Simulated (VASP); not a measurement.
# Mn (Fd-3m) in VASP: single point with LDA

Aim: the single point of Mn with LDA.

Program: VASP 6.6.1. These are calculated values, not measurements. Logs are shortened: lines on timing, memory, paths and dates and some standing lists are left out, and cuts for length are marked.

## Step 1: The cell of the first run

Symmetry: Fd-3m, No. 227, cubic system. Conventional cell: a = 3.803 Å, b = 3.803 Å, c = 3.803 Å, α = 90.00°, β = 90.00°, γ = 90.00°. Mn (site symmetry -43m) has 4 Mn at 1.65 Å within 2.2 Å.

This isn't the form of Mn at room conditions, which is a 58-atom cubic cell.

## Step 2: Single point, LDA, collinear spin, ferromagnetic start

INCAR reads:

```
ALGO = Normal
EDIFF = 1E-6
ENCUT = 680
GGA = CA
GGA_COMPAT = F
ISIF = 2
ISMEAR = -1
ISPIN = 2
LASPH = T
LCHARG = F
LMAXMIX = 4
LORBIT = 11
LREAL = F
LWAVE = F
MAGMOM = 3 3
NBANDS = 26
NELM = 200
PREC = Accurate
SIGMA = 0.1
```

KPOINTS reads:

```
k-points
0
Gamma
  17 17 17
```

POSCAR reads:

```
Mn
1.0
    0.0000000000      1.9014435232      1.9014435232
    1.9014435232      0.0000000000      1.9014435232
    1.9014435232      1.9014435232      0.0000000000
Mn
2
Direct
   -0.1250000000     -0.1250000000     -0.1250000000
    0.1250000000      0.1250000000      0.1250000000
```

Potentials or basis: VASP PAW LDA potentials, release 64 (Mn_sv).

Started as:

```
> cat potpaw_LDA.64/Mn_sv/POTCAR > POTCAR
> mpirun -np 1 vasp_std > vasp.out
```

OUTCAR:

```text
EDIFF = 1E-6
   ENCUT = 680
   GGA = CA
   ISIF = 2
   ISMEAR = -1
   ISPIN = 2
   LASPH = T
   LORBIT = 11
   LREAL = F
   NELM = 200
   PREC = Accurate

 ion  position               nearest neighbor table
   1  0.875  0.875  0.875-   2 1.65   2 1.65   2 1.65   2 1.65
   2  0.125  0.125  0.125-   1 1.65   1 1.65   1 1.65   1 1.65

  LATTYP: Found a face centered cubic cell.
 ALAT       =     3.8028870464

  Lattice vectors:

 A1 = (   0.0000000000,   1.9014435232,   1.9014435232)
 A2 = (   1.9014435232,   0.0000000000,   1.9014435232)
 A3 = (   1.9014435232,   1.9014435232,   0.0000000000)

Analysis of symmetry for initial positions (statically):
=====================================================================
 Subroutine PRICEL returns:
 Original cell was already a primitive cell.

 Routine SETGRP: Setting up the symmetry group for a
 face centered cubic supercell.

 Subroutine GETGRP returns: Found 48 space group operations
 (whereof 12 operations were pure point group operations)
 out of a pool of 48 trial point group operations.

The static configuration has the point symmetry D_3d.
 The point group associated with its full space group is O_h .

Analysis of symmetry for dynamics (positions and initial velocities):
=====================================================================
 Subroutine PRICEL returns:
 Original cell was already a primitive cell.

 Routine SETGRP: Setting up the symmetry group for a
 face centered cubic supercell.

 Subroutine GETGRP returns: Found 48 space group operations
 (whereof 12 operations were pure point group operations)
 out of a pool of 48 trial point group operations.

The dynamic configuration has the point symmetry D_3d.
 The point group associated with its full space group is O_h .

Analysis of structural, dynamic, and magnetic symmetry:
=====================================================================
 Subroutine PRICEL returns:
 Original cell was already a primitive cell.

 Routine SETGRP: Setting up the symmetry group for a
 face centered cubic supercell.

 Subroutine GETGRP returns: Found 48 space group operations
 (whereof 12 operations were pure point group operations)
 out of a pool of 48 trial point group operations.

The overall configuration has the point symmetry D_3d.
 The point group associated with its full space group is O_h .

 Subroutine INISYM returns: Found 48 space group operations
 (whereof 12 operations are pure point group operations),
 and found     1 'primitive' translations

[... 116 lines left out ...]
  Fermi-wavevector in a.u.,A,eV,Ry     =   2.123351  4.012552 61.343500  4.508620
  Thomas-Fermi vector in A             =   3.107168
   LORBIT       =     11    0 simple, 1 ext, 2 COOP (PROOUT), +10 PAW based schemes
   GGA     = CA    functional components
   LHFCALC =     F    Hartree Fock is set to
   AEXX    =    0.0000 exact exchange contribution
   IVDW    =     0    specifies the selected vdW correction
   LEPSILON=     F    determine dielectric tensor
   LRPA    =     F    only Hartree local field effects (RPA)
 spin polarized calculation
  energy-cutoff  :      680.00
  volume of cell :       13.75
 maximum number of plane-waves:       568
   NGX = 11   NGY = 11   NGZ = 11

 number of electron      30.0000016 magnetization      -0.0000783

 number of electron      30.0000016 magnetization       0.0000661

 Free energy of the ion-electron system (eV)
  ---------------------------------------------------
  ext. energy  EPLUGINS =         0.00000000
  ---------------------------------------------------
  free energy    TOTEN  =        -4.37718870 eV

  energy without entropy =       -4.32243127  energy(sigma->0) =       -4.34980999

 E-fermi :  23.8418     XC(G=0): -16.9790

 val. band max:       23.8299043634   @ k =  -0.2353   0.0588   0.0000
 cond. band min:      23.8547978244   @ k =  -0.4118   0.2941   0.0588
 fundamental gap:      0.0248934610
 Fermi energy:        23.8417568054

 spin component 1

 k-point     1 :       0.0000    0.0000    0.0000
  band No.  band energies     occupation
      1     -58.5699      1.00000
      2     -53.0459      1.00000
      3     -27.6506      1.00000
      4     -27.6506      1.00000
      5     -27.6506      1.00000
      6     -23.3398      1.00000
[... 685 lines left out ...]
     25      50.8141      0.00000
     26      50.8272      0.00000

 [... further k-points ...]

 spin component 2

 k-point     1 :       0.0000    0.0000    0.0000
  band No.  band energies     occupation
      1     -58.5699      1.00000
      2     -53.0459      1.00000
      3     -27.6506      1.00000
      4     -27.6506      1.00000
      5     -27.6506      1.00000
      6     -23.3398      1.00000
[... 685 lines left out ...]
     25      50.8141      0.00000
     26      50.8272      0.00000

 [... further k-points ...]

------------------------ aborting loop because EDIFF is reached ----------------------------------------

  FORCE on cell =-STRESS in cart. coord.  units (eV):
  Direction    XX          YY          ZZ          XY          YZ          ZX
  --------------------------------------------------------------------------------------
  -------------------------------------------------------------------------------------
  Total       46.9809878     46.9809878     46.9809878     -0.0000000      0.0000000     -0.0000000
  in kB     5474.6005825   5474.6005825   5474.6005825     -0.0000000      0.0000000     -0.0000000
  external PRESSURE =    5474.6005825 kB  Pullay stress =       0.0000000 kB

 VOLUME and BASIS-vectors are now :
 -----------------------------------------------------------------------------
  energy-cutoff  :      680.00
  volume of cell :       13.75
      direct lattice vectors                 reciprocal lattice vectors
     0.000000000  1.901443523  1.901443523    -0.262958113  0.262958113  0.262958113
     1.901443523  0.000000000  1.901443523     0.262958113 -0.262958113  0.262958113
     1.901443523  1.901443523  0.000000000     0.262958113  0.262958113 -0.262958113

 POSITION                                       TOTAL-FORCE (eV/Angst)
 -----------------------------------------------------------------------------------
      3.32753      3.32753      3.32753         0.000000     -0.000000     -0.000000
      0.47536      0.47536      0.47536        -0.000000      0.000000      0.000000
 -----------------------------------------------------------------------------------
    total drift:                                0.000000      0.000000      0.000000

  FREE ENERGIE OF THE ION-ELECTRON SYSTEM (eV)
  ---------------------------------------------------
  free  energy   TOTEN  =        -4.3771886994 eV

  energy  without entropy=       -4.3224312749  energy(sigma->0) =       -4.34980999

 total charge

# of ion       s       p       d       tot
------------------------------------------
    1        2.445   6.191   6.122  14.758
    2        2.445   6.191   6.122  14.758
--------------------------------------------------
tot          4.890  12.382  12.245  29.516

 magnetization (x)

# of ion       s       p       d       tot
------------------------------------------
    1       -0.000   0.000   0.000   0.000
    2       -0.000   0.000   0.000   0.000
--------------------------------------------------
tot         -0.000   0.000   0.000   0.000
```

OSZICAR:

```text
N       E                     dE             d eps       ncg     rms          rms(c)
DAV:   1     0.666033687850E+03    0.66603E+03   -0.19782E+04 18478   0.372E+03
DAV:   2     0.506342594319E+02   -0.61540E+03   -0.58532E+03 17216   0.737E+02
DAV:   3     0.628182685469E+01   -0.44352E+02   -0.42543E+02 20106   0.258E+02
DAV:   4    -0.843443070819E+00   -0.71253E+01   -0.63725E+01 32848   0.596E+01
DAV:   5    -0.980304433718E+00   -0.13686E+00   -0.13664E+00 20446   0.113E+01    0.707E+01
DAV:   6    -0.395214965889E+01   -0.29718E+01   -0.61511E-01 32228   0.144E+01    0.392E+01
DAV:   7    -0.412956963523E+01   -0.17742E+00   -0.34341E-01 31460   0.613E+00    0.128E+01
DAV:   8    -0.436318913137E+01   -0.23362E+00   -0.72487E-02 28534   0.355E+00    0.336E+00
DAV:   9    -0.437710274343E+01   -0.13914E-01   -0.13416E-02 31386   0.120E+00    0.850E-01
DAV:  10    -0.437680257875E+01    0.30016E-03   -0.20343E-03 26360   0.575E-01    0.546E-01
DAV:  11    -0.437719371543E+01   -0.39114E-03   -0.46116E-04 27568   0.344E-01    0.120E-01
DAV:  12    -0.437718397983E+01    0.97356E-05   -0.36566E-05 28298   0.743E-02    0.244E-02
DAV:  13    -0.437718613711E+01   -0.21573E-05   -0.39330E-06 22332   0.180E-02    0.105E-02
DAV:  14    -0.437718862590E+01   -0.24888E-05   -0.42959E-06 23850   0.172E-02    0.276E-03
DAV:  15    -0.437718869939E+01   -0.73491E-07   -0.50089E-07 10850   0.762E-03
   1 F= -.43771887E+01 E0= -.43498100E+01  d E =-.547574E-01  mag=    -0.0000
```

stdout:

```text
POSCAR found type information on POSCAR Mn
 POSCAR found :  1 types and       2 ions
 scaLAPACK will be used
 LDA part: xc-table for (Slater(with rela. corr.)+CA(PZ))
 , standard interpolation
 POSCAR, INCAR and KPOINTS ok, starting setup
 FFT: planning ... GRIDC
 FFT: planning ... GRID_SOFT
 FFT: planning ... GRID
 WAVECAR not read
 entering main loop
```

Run time: 2.5 min. Hardware: 1 thread of Intel Xeon Platinum 8259CL at 2.50GHz (Skylake/Cascade Lake), shared host; peak memory 0.22 GiB.

Results:

| Property | Result |
| --- | --- |
| Free energy | -4.3772 eV |
| Pressure | 547.5 GPa |
| Band gap on the k mesh | zero (filled and empty bands overlap) |
| Net moment | 0.00 μB per cell |
| Valence electrons inside the program's atomic spheres | Mn 14.76 |

Levels at points of the mesh, in eV from the Fermi level:
Spin up:
```
           k point  band 12  band 13  band 14  band 15  band 16  band 17  band 18  band 19
(0.00, 0.00, 0.00)    -4.65    -4.65    -4.65     0.42     0.42     0.42     4.89     4.89
```
Spin down:
| k point | band 12 | band 13 | band 14 | band 15 | band 16 | band 17 | band 18 | band 19 |
| --- | --- | --- | --- | --- | --- | --- | --- | --- |
| (0.00, 0.00, 0.00) | -4.65 | -4.65 | -4.65 | 0.42 | 0.42 | 0.42 | 4.89 | 4.89 |

Caveat: atoms lie so close that the PAW spheres overlap strongly, which falsifies energies and pressures; the cell stands under pressure; the moments typed at the start vanished in this run.

The gap in the log of VASP goes by the Fermi energy; the results here count the filled bands.